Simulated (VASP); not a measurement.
# LaP (R-3m) in VASP: notebook

The runs below take LaP through electric field gradients, with LDA.

Everything below comes from runs of VASP 6.6.1. Logs are shortened: lines on timing, memory, paths and dates and some standing lists are left out, and cuts for length are marked.

## Step 1: The cell of the first run

Symmetry: R-3m, No. 166, trigonal system. Conventional cell: a = 4.303 Å, b = 4.303 Å, c = 10.227 Å, α = 90.00°, β = 90.00°, γ = 120.00°. Within 4.0 Å of La (site symmetry -3m) lie 6 P at 3.01 Å. P (site symmetry -3m) has 6 La at 3.01 Å within 4.0 Å.

## Step 2: Electric field gradients, LDA (equal xy, yz and zx shear strains of -2 %)

Input file INCAR:

```
SYSTEM = LaP
PREC = Accurate
ENCUT = 520
EDIFF = 1E-8
ISMEAR = -1
SIGMA = 0.03
LREAL = .False.
LASPH = .True.
NELM = 60
ALGO = Normal
ISIF = 2
LWAVE = .False.
LCHARG = .False.
LEFG = .True.
NBANDS = 15
```

Input file KPOINTS:

```
regular mesh
0
Gamma
  10 10 10
  0 0 0
```

Input file POSCAR:

```
LaP
1.0
   -0.0602500000      2.9823750000      2.9823750000
    2.9823750000     -0.0602500000      2.9823750000
    2.9823750000      2.9823750000     -0.0602500000
La P
1 1
Direct
    0.0000000000      0.0000000000      0.0000000000
    0.5000000000      0.5000000000      0.5000000000
```

Potentials or basis: VASP PAW LDA potentials, release 64 (La, P).

Run with:

```
$ cat potpaw_LDA.64/La/POTCAR potpaw_LDA.64/P/POTCAR > POTCAR
$ mpirun -np 1 vasp_std > vasp.out
```

OUTCAR:

```text
SYSTEM = LaP
   PREC = Accurate
   ENCUT = 520
   EDIFF = 1E-8
   ISMEAR = -1
   LREAL = .False.
   LASPH = .True.
   NELM = 60
   ISIF = 2

 ion  position               nearest neighbor table
   1  0.000  0.000  0.000-   2 3.01   2 3.01   2 3.01   2 3.01   2 3.01   2 3.01
   2  0.500  0.500  0.500-   1 3.01   1 3.01   1 3.01   1 3.01   1 3.01   1 3.01

  LATTYP: Found a trigonal (rhomboedric) cell.
 ALAT       =     4.2181454863
 COS(alpha) =     0.4797000918

  Lattice vectors:

 A1 = (  -0.0602500000,   2.9823750000,   2.9823750000)
 A2 = (   2.9823750000,  -0.0602500000,   2.9823750000)
 A3 = (   2.9823750000,   2.9823750000,  -0.0602500000)

Analysis of symmetry for initial positions (statically):
=====================================================================
 Subroutine PRICEL returns:
 Original cell was already a primitive cell.

 Routine SETGRP: Setting up the symmetry group for a
 trigonal (rhombohedral) supercell.

 Subroutine GETGRP returns: Found 12 space group operations
 (whereof 12 operations were pure point group operations)
 out of a pool of 12 trial point group operations.

The static configuration has the point symmetry D_3d.

Analysis of symmetry for dynamics (positions and initial velocities):
=====================================================================
 Subroutine PRICEL returns:
 Original cell was already a primitive cell.

 Routine SETGRP: Setting up the symmetry group for a
 trigonal (rhombohedral) supercell.

 Subroutine GETGRP returns: Found 12 space group operations
 (whereof 12 operations were pure point group operations)
 out of a pool of 12 trial point group operations.

The dynamic configuration has the point symmetry D_3d.

 Subroutine INISYM returns: Found 12 space group operations
 (whereof 12 operations are pure point group operations),
 and found     1 'primitive' translations

----------------------------------------------------------------------------------------

                                     Primitive cell

  volume of cell :      54.6613

  direct lattice vectors                    reciprocal lattice vectors
    -0.060250000  2.982375000  2.982375000    -0.162654931  0.166008641  0.166008641
     2.982375000 -0.060250000  2.982375000     0.166008641 -0.162654931  0.166008641
     2.982375000  2.982375000 -0.060250000     0.166008641  0.166008641 -0.162654931

[... 135 lines left out ...]
 Fermi energy:         6.2865662698

 k-point     1 :       0.0000    0.0000    0.0000
  band No.  band energies     occupation
      1     -25.3376      2.00000
      2      -8.9035      2.00000
      3      -8.9035      2.00000
      4      -8.8806      2.00000
      5      -2.8308      2.00000
      6       6.3573      0.17309
      7       6.3573      0.17309
      8       6.4611      0.00594
      9       7.9226      0.00000
     10       7.9226      0.00000
     11       8.2006      0.00000
     12       8.7875      0.00000
     13       8.9237      0.00000
     14       8.9237      0.00000
[... 401 lines left out ...]
      2      -9.3602      2.00000
      3      -9.0801      2.00000
      4      -9.0369      2.00000
      5      -2.1872      2.00000
      6       4.5625      2.00000
      7       5.6526      2.00000
      8       5.9636      1.99996
      9       6.7926      0.00000
     10       9.0305      0.00000
     11       9.0627      0.00000
     12       9.0996      0.00000
     13       9.1326      0.00000
     14       9.2414      0.00000
     15       9.4832      0.00000

 [... further k-points ...]

------------------------ aborting loop because EDIFF is reached ----------------------------------------

  FORCE on cell =-STRESS in cart. coord.  units (eV):
  Direction    XX          YY          ZZ          XY          YZ          ZX
  --------------------------------------------------------------------------------------
  -------------------------------------------------------------------------------------
  Total       -1.1180747     -1.1180747     -1.1180747      0.2181666      0.2181666      0.2181666
  in kB      -32.7718850    -32.7718850    -32.7718850      6.3946800      6.3946800      6.3946800
  external PRESSURE =     -32.7718850 kB  Pullay stress =       0.0000000 kB

 VOLUME and BASIS-vectors are now :
 -----------------------------------------------------------------------------
  energy-cutoff  :      520.00
  volume of cell :       54.66
      direct lattice vectors                 reciprocal lattice vectors
    -0.060250000  2.982375000  2.982375000    -0.162654931  0.166008641  0.166008641
     2.982375000 -0.060250000  2.982375000     0.166008641 -0.162654931  0.166008641
     2.982375000  2.982375000 -0.060250000     0.166008641  0.166008641 -0.162654931

 POSITION                                       TOTAL-FORCE (eV/Angst)
 -----------------------------------------------------------------------------------
      0.00000      0.00000      0.00000        -0.000000      0.000000     -0.000000
      2.95225      2.95225      2.95225         0.000000     -0.000000      0.000000
 -----------------------------------------------------------------------------------
    total drift:                                0.000000     -0.000000     -0.000000

  FREE ENERGIE OF THE ION-ELECTRON SYSTEM (eV)
  ---------------------------------------------------
  free  energy   TOTEN  =       -14.6772764003 eV

  energy  without entropy=      -14.6764691371  energy(sigma->0) =      -14.67687277

 Electric field gradients (V/A^2)
---------------------------------------------------------------------
 ion       V_xx      V_yy      V_zz      V_xy      V_xz      V_yz
---------------------------------------------------------------------
   1      -0.000    -0.000     0.000     3.402     3.402     3.402
   2       0.000    -0.000    -0.000     0.186     0.186     0.186
---------------------------------------------------------------------

 Electric field gradients after diagonalization (V/A^2)
 (convention: |V_zz| > |V_xx| > |V_yy|)
----------------------------------------------------------------------
 ion       V_xx      V_yy      V_zz     asymmetry (V_yy - V_xx)/ V_zz
----------------------------------------------------------------------
   1      -3.402    -3.402     6.805       0.000
   2      -0.186    -0.186     0.373       0.000
----------------------------------------------------------------------

           NMR quadrupolar parameters

 Cq : quadrupolar parameter    Cq=e*Q*V_zz/h
 eta: asymmetry parameters     (V_yy - V_xx)/ V_zz
 Q  : nuclear electric quadrupole moment in mb (millibarn)
----------------------------------------------------------------------
 ion       Cq(MHz)       eta       Q (mb)
----------------------------------------------------------------------
   1       0.016       0.000       1.000
   2       0.001       0.000       1.000
----------------------------------------------------------------------
```

stdout:

```text
POSCAR found type information on POSCAR LaP
 POSCAR found :  2 types and       2 ions
 scaLAPACK will be used
 LDA part: xc-table for (Slater(with rela. corr.)+CA(PZ))
 , standard interpolation
 POSCAR, INCAR and KPOINTS ok, starting setup
 FFT: planning ... GRIDC
 FFT: planning ... GRID_SOFT
 FFT: planning ... GRID
 WAVECAR not read
 entering main loop
ion   1

ion   2
```

Run time: 75 s. Hardware: 1 thread of Intel Xeon Platinum 8375C at 2.90GHz (Ice Lake), shared host; peak memory 0.24 GiB.

What came out:

| Item | Value |
| --- | --- |
| Free energy | -14.6773 eV |
| Pressure | -3.3 GPa |
| Band gap on the k mesh | zero (bands 8 and 9 overlap by 0.22 eV) |
| Largest electric field gradient by atom | La +6.8; P +0.4 V/Å² |

Electric field gradients, principal values (V/Å²):
| atom | least | middle | greatest (by size) |
| --- | --- | --- | --- |
| 1 La | -3.402 | -3.402 | 6.805 |
| 2 P | -0.186 | -0.186 | 0.373 |

Caveat: the cell differs from its parent crystal (equal xy, yz and zx shear strains of -2 %); the cell stands under tension; semilocal functionals underestimate gaps, and a narrow one can read as zero; without QUAD_EFG the Cq values of the log hold for a quadrupole moment of 1 mb, not for the nuclei; spin-orbit coupling is left out, which moves the levels of the heavy elements.

## Step 3: Electric field gradients, LDA (equal xy, yz and zx shear strains of -1 %)

Input file INCAR:

```
PREC = Accurate
ENCUT = 520
EDIFF = 1E-8
ISMEAR = -1
SIGMA = 0.03
LREAL = False
LASPH = True
NELM = 60
ALGO = Normal
ISIF = 2
LWAVE = False
LCHARG = False
LEFG = True
NBANDS = 15
```

Input file KPOINTS:

```
regular mesh
0
Gamma
  10 10 10
```

Input file POSCAR:

```
LaP
1.0
   -0.0301250000      2.9974375000      2.9974375000
    2.9974375000     -0.0301250000      2.9974375000
    2.9974375000      2.9974375000     -0.0301250000
La P
1 1
Direct
    0.0000000000      0.0000000000      0.0000000000
    0.5000000000      0.5000000000      0.5000000000
```

Potentials or basis: VASP PAW LDA potentials, release 64 (La, P).

Run with:

```
$ cat potpaw_LDA.64/La/POTCAR potpaw_LDA.64/P/POTCAR > POTCAR
$ mpirun -np 1 vasp_std > vasp.out
```

OUTCAR:

```text
PREC = Accurate
   ENCUT = 520
   EDIFF = 1E-8
   ISMEAR = -1
   LREAL = False
   LASPH = True
   NELM = 60
   ISIF = 2

 ion  position               nearest neighbor table
   1  0.000  0.000  0.000-   2 3.01   2 3.01   2 3.01   2 3.01   2 3.01   2 3.01
   2  0.500  0.500  0.500-   1 3.01   1 3.01   1 3.01   1 3.01   1 3.01   1 3.01

  LATTYP: Found a trigonal (rhomboedric) cell.
 ALAT       =     4.2391238067
 COS(alpha) =     0.4899250057

  Lattice vectors:

 A1 = (  -0.0301250000,   2.9974375000,   2.9974375000)
 A2 = (   2.9974375000,  -0.0301250000,   2.9974375000)
 A3 = (   2.9974375000,   2.9974375000,  -0.0301250000)

Analysis of symmetry for initial positions (statically):
=====================================================================
 Subroutine PRICEL returns:
 Original cell was already a primitive cell.

 Routine SETGRP: Setting up the symmetry group for a
 trigonal (rhombohedral) supercell.

 Subroutine GETGRP returns: Found 12 space group operations
 (whereof 12 operations were pure point group operations)
 out of a pool of 12 trial point group operations.

The static configuration has the point symmetry D_3d.

Analysis of symmetry for dynamics (positions and initial velocities):
=====================================================================
 Subroutine PRICEL returns:
 Original cell was already a primitive cell.

 Routine SETGRP: Setting up the symmetry group for a
 trigonal (rhombohedral) supercell.

 Subroutine GETGRP returns: Found 12 space group operations
 (whereof 12 operations were pure point group operations)
 out of a pool of 12 trial point group operations.

The dynamic configuration has the point symmetry D_3d.

[... 576 lines left out ...]
      9       6.7984      0.00000
     10       9.0317      0.00000
     11       9.0609      0.00000
     12       9.1043      0.00000
     13       9.1215      0.00000
     14       9.2388      0.00000
     15       9.4784      0.00000

 [... further k-points ...]

------------------------ aborting loop because EDIFF is reached ----------------------------------------

  FORCE on cell =-STRESS in cart. coord.  units (eV):
  Direction    XX          YY          ZZ          XY          YZ          ZX
  --------------------------------------------------------------------------------------
  -------------------------------------------------------------------------------------
  Total       -1.1136599     -1.1136599     -1.1136599      0.1115430      0.1115430      0.1115430
  in kB      -32.6350805    -32.6350805    -32.6350805      3.2686964      3.2686964      3.2686964
  external PRESSURE =     -32.6350805 kB  Pullay stress =       0.0000000 kB

 VOLUME and BASIS-vectors are now :
 -----------------------------------------------------------------------------
  energy-cutoff  :      520.00
  volume of cell :       54.67
      direct lattice vectors                 reciprocal lattice vectors
    -0.030125000  2.997437500  2.997437500    -0.164315269  0.165983445  0.165983445
     2.997437500 -0.030125000  2.997437500     0.165983445 -0.164315269  0.165983445
     2.997437500  2.997437500 -0.030125000     0.165983445  0.165983445 -0.164315269

 POSITION                                       TOTAL-FORCE (eV/Angst)
 -----------------------------------------------------------------------------------
      0.00000      0.00000      0.00000         0.000000     -0.000000     -0.000000
      2.98238      2.98238      2.98238        -0.000000      0.000000      0.000000
 -----------------------------------------------------------------------------------
    total drift:                                0.000000     -0.000000     -0.000000

  FREE ENERGIE OF THE ION-ELECTRON SYSTEM (eV)
  ---------------------------------------------------
  free  energy   TOTEN  =       -14.6820117631 eV

  energy  without entropy=      -14.6811729838  energy(sigma->0) =      -14.68159237

 Electric field gradients (V/A^2)
---------------------------------------------------------------------
 ion       V_xx      V_yy      V_zz      V_xy      V_xz      V_yz
---------------------------------------------------------------------
   1      -0.000    -0.000    -0.000     1.692     1.692     1.692
   2       0.000    -0.000    -0.000     0.080     0.080     0.080
---------------------------------------------------------------------

 Electric field gradients after diagonalization (V/A^2)
 (convention: |V_zz| > |V_xx| > |V_yy|)
----------------------------------------------------------------------
 ion       V_xx      V_yy      V_zz     asymmetry (V_yy - V_xx)/ V_zz
----------------------------------------------------------------------
   1      -1.692    -1.692     3.384       0.000
   2      -0.080    -0.080     0.160       0.000
----------------------------------------------------------------------

           NMR quadrupolar parameters

 Cq : quadrupolar parameter    Cq=e*Q*V_zz/h
 eta: asymmetry parameters     (V_yy - V_xx)/ V_zz
 Q  : nuclear electric quadrupole moment in mb (millibarn)
----------------------------------------------------------------------
 ion       Cq(MHz)       eta       Q (mb)
----------------------------------------------------------------------
   1       0.008       0.000       1.000
   2       0.000       0.000       1.000
----------------------------------------------------------------------
```

Run time: 71 s. Hardware: 1 thread of Intel Xeon Platinum 8375C at 2.90GHz (Ice Lake), shared host; peak memory 0.24 GiB.

What came out:

```yaml
Free_energy: -14.6820 eV
Pressure: -3.3 GPa
Band_gap_on_the_k_mesh: zero (bands 8 and 9 overlap by 0.21 eV)
Largest_electric_field_gradient_by_atom: La +3.4; P +0.2 V/Å²
```

Electric field gradients, principal values (V/Å²):
```tsv
atom	least	middle	greatest (by size)
1 La	-1.692	-1.692	3.384
2 P	-0.080	-0.080	0.160
```

Caveat: the cell differs from its parent crystal (equal xy, yz and zx shear strains of -1 %); the cell stands under tension; semilocal functionals underestimate gaps, and a narrow one can read as zero; without QUAD_EFG the Cq values of the log hold for a quadrupole moment of 1 mb, not for the nuclei; spin-orbit coupling is left out, which moves the levels of the heavy elements.

(Part 1 of 4 ends here.)
